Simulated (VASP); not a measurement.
# AlCu (F-43m) in VASP: single point with PBE-based screened hybrid

Aim: the single point of AlCu with PBE-based screened hybrid.

Program: VASP 6.6.1. These are calculated values, not measurements. Logs are shortened: lines on timing, memory, paths and dates and some standing lists are left out, and cuts for length are marked.

## 1. The cell of the first run

Symmetry: F-43m, No. 216, cubic system. Conventional cell: a = 5.556 Å, b = 5.556 Å, c = 5.556 Å, α = 90.00°, β = 90.00°, γ = 90.00°. Within 3.2 Å of Al (site symmetry -43m) lie 4 Cu at 2.41 Å. Within 3.2 Å of Cu (site symmetry -43m) lie 4 Al at 2.41 Å.

## 2. Single point, PBE-based screened hybrid

Input file POSCAR:

```
AlCu
1.0
    0.0000000000      2.7779970240      2.7779970240
    2.7779970240      0.0000000000      2.7779970240
    2.7779970240      2.7779970240      0.0000000000
Al Cu
1 1
Direct
    0.7500000000      0.7500000000      0.7500000000
    0.0000000000      0.0000000000      0.0000000000
```

Input file INCAR.step1:

```
  PREC = Accurate
  ENCUT = 520
  EDIFF = 1E-5
  ISMEAR = -1
  SIGMA = 0.05
  LREAL = F
  LASPH = T
  NELM = 80
  ALGO = Normal
  ISIF = 2
  LWAVE = T
  LCHARG = F
  GGA = PE
  NBANDS = 14
```

Input file INCAR.step2:

```
  PREC = Accurate
  ENCUT = 520
  EDIFF = 1E-6
  ISMEAR = -1
  SIGMA = 0.05
  LREAL = F
  LASPH = T
  NELM = 80
  ALGO = Normal
  ISIF = 2
  LWAVE = F
  LCHARG = F
  GGA = PE
  LHFCALC = T
  AEXX = 0.25
  HFSCREEN = 0.3
  PRECFOCK = Normal
  ISTART = 1
  NBANDS = 14
```

Input file KPOINTS:

```
regular mesh
0
Gamma
  5 5 5
```

Potentials or basis: VASP PAW PBE potentials, release 64 (Al, Cu).

Launch:

```console
> cat potpaw_PBE.64/Al/POTCAR potpaw_PBE.64/Cu/POTCAR > POTCAR
> cp INCAR.step1 INCAR
> mpirun -np 1 vasp_std > vasp.out
> cp INCAR.step2 INCAR
> mpirun -np 1 vasp_std > vasp.out
```

OUTCAR:

```text
PREC = Accurate
   ENCUT = 520
   EDIFF = 1E-6
   ISMEAR = -1
   LREAL = F
   LASPH = T
   NELM = 80
   ISIF = 2
   GGA = PE
   LHFCALC = T
   AEXX = 0.25
   HFSCREEN = 0.3
   PRECFOCK = Normal
   ISTART = 1

 ion  position               nearest neighbor table
   1  0.750  0.750  0.750-   2 2.41   2 2.41   2 2.41   2 2.41
   2  0.000  0.000  0.000-   1 2.41   1 2.41   1 2.41   1 2.41

  LATTYP: Found a face centered cubic cell.
 ALAT       =     5.5559940480

  Lattice vectors:

 A1 = (   0.0000000000,   2.7779970240,   2.7779970240)
 A2 = (   2.7779970240,   0.0000000000,   2.7779970240)
 A3 = (   2.7779970240,   2.7779970240,   0.0000000000)

Analysis of symmetry for initial positions (statically):
=====================================================================
 Subroutine PRICEL returns:
 Original cell was already a primitive cell.

 Routine SETGRP: Setting up the symmetry group for a
 face centered cubic supercell.

 Subroutine GETGRP returns: Found 24 space group operations
 (whereof 24 operations were pure point group operations)
 out of a pool of 48 trial point group operations.

The static configuration has the point symmetry T_d .

Analysis of symmetry for dynamics (positions and initial velocities):
=====================================================================
 Subroutine PRICEL returns:
 Original cell was already a primitive cell.

 Routine SETGRP: Setting up the symmetry group for a
 face centered cubic supercell.

 Subroutine GETGRP returns: Found 24 space group operations
 (whereof 24 operations were pure point group operations)
 out of a pool of 48 trial point group operations.

The dynamic configuration has the point symmetry T_d .

 Subroutine INISYM returns: Found 24 space group operations
 (whereof 24 operations are pure point group operations),
 and found     1 'primitive' translations

----------------------------------------------------------------------------------------

                                     Primitive cell

  volume of cell :      42.8771

  direct lattice vectors                    reciprocal lattice vectors
     0.000000000  2.777997024  2.777997024    -0.179985794  0.179985794  0.179985794
     2.777997024  0.000000000  2.777997024     0.179985794 -0.179985794  0.179985794
     2.777997024  2.777997024  0.000000000     0.179985794  0.179985794 -0.179985794

  length of vectors
     3.928681068  3.928681068  3.928681068     0.311744540  0.311744540  0.311744540

  position of ions in fractional coordinates (direct lattice)
     0.750000000  0.750000000  0.750000000
     0.000000000  0.000000000  0.000000000

  ion indices of the primitive-cell ions
   primitive index   ion index
                 1           1
                 2           2

----------------------------------------------------------------------------------------

 KPOINTS: regular mesh

Automatic generation of k-mesh.
 Grid dimensions read from file:
 generate k-points for:    5    5    5

 Generating k-lattice:

  Cartesian coordinates                     Fractional coordinates (reciprocal lattice)
    -0.035997159  0.035997159  0.035997159     0.200000000  0.000000000  0.000000000
     0.035997159 -0.035997159  0.035997159     0.000000000  0.200000000  0.000000000
     0.035997159  0.035997159 -0.035997159     0.000000000  0.000000000  0.200000000

  Length of vectors
     0.062348908  0.062348908  0.062348908

  Shift w.r.t. Gamma in fractional coordinates (k-lattice)
     0.000000000  0.000000000  0.000000000

 Subroutine IBZKPT returns following result:
 ===========================================

 Found     10 irreducible k-points:

 Following reciprocal coordinates:
            Coordinates               Weight
  0.000000  0.000000  0.000000      1.000000
  0.200000  0.000000  0.000000      8.000000
  0.400000  0.000000  0.000000      8.000000
  0.200000  0.200000  0.000000      6.000000
  0.400000  0.200000  0.000000     24.000000
 -0.400000  0.200000  0.000000     24.000000
 -0.200000  0.200000  0.000000     12.000000
  0.400000  0.400000  0.000000      6.000000
 -0.400000  0.400000  0.000000     12.000000
 -0.400000  0.400000  0.200000     24.000000
   k-points           NKPTS =     10   k-points in BZ     NKDIM =    125   number of bands    NBANDS=     14
   number of dos      NEDOS =    301   number of ions     NIONS =      2
   total plane-waves  NPLWV =  27000
   dimension x,y,z NGX =    30 NGY =   30 NGZ =   30
   dimension x,y,z NGXF=    60 NGYF=   60 NGZF=   60
   ions per type =               1   1
   NGX,Y,Z   is equivalent  to a cutoff of  12.69, 12.69, 12.69 a.u.
   NGXF,Y,Z  is equivalent  to a cutoff of  25.39, 25.39, 25.39 a.u.
 SYSTEM =  unknown system
   PREC   = accura    normal or accurate (medium, high low for compatibility)
   ISTART =      1    job   : 0-new  1-cont  2-samecut
   ICHARG =      0    charge: 1-file 2-atom 10-const
   ISPIN  =      1    spin polarized calculation?
   LNONCOLLINEAR =      F non collinear calculations
   LSORBIT =      F    spin-orbit coupling
   LASPH  =      T    aspherical Exc in radial PAW
   ENCUT  =  520.0 eV  38.22 Ry    6.18 a.u.   7.30  7.30  7.30*2*pi/ulx,y,z
   NELM   =     80;   NELMIN=  2; NELMDL=  0     # of ELM steps
   EDIFF  = 0.1E-05   stopping-criterion for ELM
   LREAL  =      F    real-space projection
   EDIFFG = 0.1E-04   stopping-criterion for IOM
   NSW    =      0    number of steps for IOM
   IBRION =     -1    ionic relax: 0-MD 1-quasi-New 2-CG
   NFREE  =      0    steps in history (QN), initial steepest desc. (CG)
   ISIF   =      2    stress and relaxation
   ISYM   =      3    0-nonsym 1-usesym 2-fastsym
   POTIM  = 0.5000    time-step for ionic-motion
   TEBEG  =    0.0;   TEEND  =   0.0 temperature during run
   PSTRESS=    0.0 pullay stress
   NELECT =      14.0000    total number of electrons
   NUPDOWN=      -1.0000    fix difference up-down
   EMIN   =  10.00;   EMAX   =-10.00  energy-range for DOS
   EFERMI =   0.00;   METHOD = LEGACY
   ISMEAR =    -1;   SIGMA  =   0.05  broadening in eV -4-tet -1-fermi 0-gaus
   EFERMI_NEDOS =   21; number of points for ismear=-14 and -15
   IALGO  =     38    algorithm
   IMIX   =      1    mixing-type and parameters
     AMIX     =   0.40;   BMIX     =  1.00
     AMIX_MAG =   1.60;   BMIX_MAG =  1.00
  volume/ion in A,a.u.               =      21.44       144.67
  Fermi-wavevector in a.u.,A,eV,Ry     =   1.127308  2.130302 17.290586  1.270822
  Thomas-Fermi vector in A             =   2.263993
   LORBIT       =      0    0 simple, 1 ext, 2 COOP (PROOUT), +10 PAW based schemes
   GGA     = PE    functional components
   LHFCALC =     T    Hartree Fock is set to
   PRECFOCK=normal    Normal, Fast or Accurate (Low or Medium for compatibility)
   ENCUT4O =  -1.0   cutoff for four orbital integrals eV
   NKREDX  =     1    reduce k-point grid by
   NKREDY  =     1    reduce k-point grid by
   NKREDZ  =     1    reduce k-point grid by
   AEXX    =    0.2500 exact exchange contribution
   HFSCREEN=    0.3000 screening length (either q_TF or 0.3 A-1)
   HFSCREENC=   0.3000 screening length for correlation (either q_TF or 0.3 A-1)
   ENCUTFOCK=  -1.0 apply spherical cutoff to Coloumb kernel
   IVDW    =     0    specifies the selected vdW correction
   LEPSILON=     F    determine dielectric tensor
   LRPA    =     F    only Hartree local field effects (RPA)
 non-spin polarized calculation
  energy-cutoff  :      520.00
  volume of cell :       42.88
 maximum number of plane-waves:      1170
 NGX is ok and might be reduce to    30
  NGX = 24; NGY = 24; NGZ = 24

 number of electron      13.9999991 magnetization

 Free energy of the ion-electron system (eV)
  ---------------------------------------------------
  ext. energy  EPLUGINS =         0.00000000
  ---------------------------------------------------
  free energy    TOTEN  =        -6.28581033 eV

  energy without entropy =       -6.27233161  energy(sigma->0) =       -6.27907097

 E-fermi :   3.3300     XC(G=0):  -7.8142

 val. band max:        3.3029692842   @ k =  -0.4000   0.4000   0.2000
 cond. band min:       4.2835838663   @ k =  -0.2000   0.2000   0.0000
 fundamental gap:      0.9806145822
 Fermi energy:         3.3299964176

 k-point     1 :       0.0000    0.0000    0.0000
  band No.  band energies     occupation
      1      -5.1749      2.00000
      2      -1.0921      2.00000
      3      -1.0921      2.00000
      4      -1.0921      2.00000
      5      -0.7778      2.00000
      6      -0.7778      2.00000
      7       9.5726      0.00000
      8       9.5726      0.00000
      9       9.5726      0.00000
     10      10.5795      0.00000
     11      10.5795      0.00000
     12      10.5795      0.00000
     13      13.2053      0.00000
     14      14.7732      0.00000

 k-point     2 :       0.2000    0.0000    0.0000
  band No.  band energies     occupation
      1      -4.5682      2.00000
      2      -1.1108      2.00000
      3      -1.0452      2.00000
      4      -1.0452      2.00000
      5      -0.7789      2.00000
      6      -0.7789      2.00000
      7       5.5592      0.00000
      8       8.4417      0.00000
      9       8.4417      0.00000
     10      11.0519      0.00000
     11      11.7514      0.00000
     12      11.7514      0.00000
     13      14.5085      0.00000
     14      14.6737      0.00000
[... 105 lines left out ...]
      1      -1.9876      2.00000
      2      -1.2757      2.00000
      3      -0.8265      2.00000
      4      -0.7841      2.00000
      5      -0.6966      2.00000
      6       0.8107      2.00000
      7       1.1060      2.00000
      8       3.0458      1.99322
      9       5.3262      0.00000
     10       8.5993      0.00000
     11      11.1231      0.00000
     12      16.2247      0.00000
     13      16.8766      0.00000
     14      17.2044      0.00000

 k-point    10 :      -0.4000    0.4000    0.2000
  band No.  band energies     occupation
      1      -2.1841      2.00000
      2      -1.1448      2.00000
      3      -0.9657      2.00000
      4      -0.7782      2.00000
      5      -0.7382      2.00000
      6       0.0064      2.00000
      7       2.2452      2.00000
      8       3.3030      1.26388
      9       4.6120      0.00000
     10      11.3540      0.00000
     11      11.5782      0.00000
     12      12.8869      0.00000
     13      15.8866      0.00000
     14      17.4700      0.00000

------------------------ aborting loop because EDIFF is reached ----------------------------------------

  FORCE on cell =-STRESS in cart. coord.  units (eV):
  Direction    XX          YY          ZZ          XY          YZ          ZX
  --------------------------------------------------------------------------------------
  -------------------------------------------------------------------------------------
  Total       -0.0212318     -0.0212318     -0.0212318     -0.0000000     -0.0000000      0.0000000
  in kB       -0.7933641     -0.7933641     -0.7933641     -0.0000000     -0.0000000      0.0000000
  external PRESSURE =      -0.7933641 kB  Pullay stress =       0.0000000 kB

 VOLUME and BASIS-vectors are now :
 -----------------------------------------------------------------------------
  energy-cutoff  :      520.00
  volume of cell :       42.88
      direct lattice vectors                 reciprocal lattice vectors
     0.000000000  2.777997024  2.777997024    -0.179985794  0.179985794  0.179985794
     2.777997024  0.000000000  2.777997024     0.179985794 -0.179985794  0.179985794
     2.777997024  2.777997024  0.000000000     0.179985794  0.179985794 -0.179985794

 POSITION                                       TOTAL-FORCE (eV/Angst)
 -----------------------------------------------------------------------------------
      4.16700      4.16700      4.16700        -0.000000     -0.000000      0.000000
      0.00000      0.00000      0.00000         0.000000      0.000000     -0.000000
 -----------------------------------------------------------------------------------
    total drift:                               -0.000086     -0.000085     -0.000061

  FREE ENERGIE OF THE ION-ELECTRON SYSTEM (eV)
  ---------------------------------------------------
  free  energy   TOTEN  =        -6.2858103266 eV

  energy  without entropy=       -6.2723316086  energy(sigma->0) =       -6.27907097
```

Wall time 25 min (1 thread of AMD EPYC 7R43 (Zen 3), shared host); peak memory 0.23 GiB.

What came out:

| Item | Value |
| --- | --- |
| Free energy | -6.2858 eV |
| Pressure | -0.1 GPa |
| Band gap on the k mesh | zero (band 7 reaches 9.57 eV, above the bottom of band 8 at 3.05 eV) |

Levels at points of the mesh, in eV from the Fermi level:
| k point | band 5 | band 6 | band 7 | band 8 | band 9 | band 10 |
| --- | --- | --- | --- | --- | --- | --- |
| (0.00, 0.00, 0.00) | -4.11 | -4.11 | 6.24 | 6.24 | 6.24 | 7.25 |

Caveat: the k points lie up to 0.39 Å⁻¹ apart; the PAW data sets were made with another functional, which shifts forces and pressure a little.
